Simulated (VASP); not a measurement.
Nb3Sn, 8 atoms in the cell. The structure is cubic, space group Pm-3n (No. 223). The conventional cell has a = 5.259 Å, b = 5.259 Å, c = 5.259 Å, α = 90.00°, β = 90.00°, γ = 90.00°. Within 3.5 Å of Nb (site symmetry -4m2) lie 10 Nb at 2.63 to 3.22 Å and 4 Sn at 2.94 Å. Sn (site symmetry m-3) has 12 Nb at 2.94 Å within 3.9 Å. 

| Item | Value |
| --- | --- |
| Program | VASP 6.6.1 |
| Task | single point |
| Functional | PBEsol |
| Potentials or basis | VASP PAW PBE potentials, release 64 (Nb_sv, Sn_d) |
| Cutoff | 590 eV |
| k mesh | 8 × 8 × 8 |
| Occupations | gaussian, width 0.1 eV |
| Spin | no spin polarisation |
| Dipole correction | no |
| Second try | not_converged |
| Further INCAR settings | ALGO = All; EDIFF = 1e-06; NBANDS = 63 |

Potentials or basis: VASP PAW PBE potentials, release 64 (Nb_sv, Sn_d).

Launch:

```bash
$ cat potpaw_PBE.64/Nb_sv/POTCAR potpaw_PBE.64/Sn_d/POTCAR > POTCAR
$ mpirun -np 4 vasp_std > vasp.out
```

Hardware: 4 MPI ranks on Intel(R) Xeon(R) 6975P-C (Granite Rapids), on a shared host.

Estimate the wall time of this run.

Wall time 100 s on 4 MPI ranks on Intel(R) Xeon(R) 6975P-C (Granite Rapids) (shared host), peak memory 0.76 GiB a rank. Counts: scf iterations 30, k points 35.
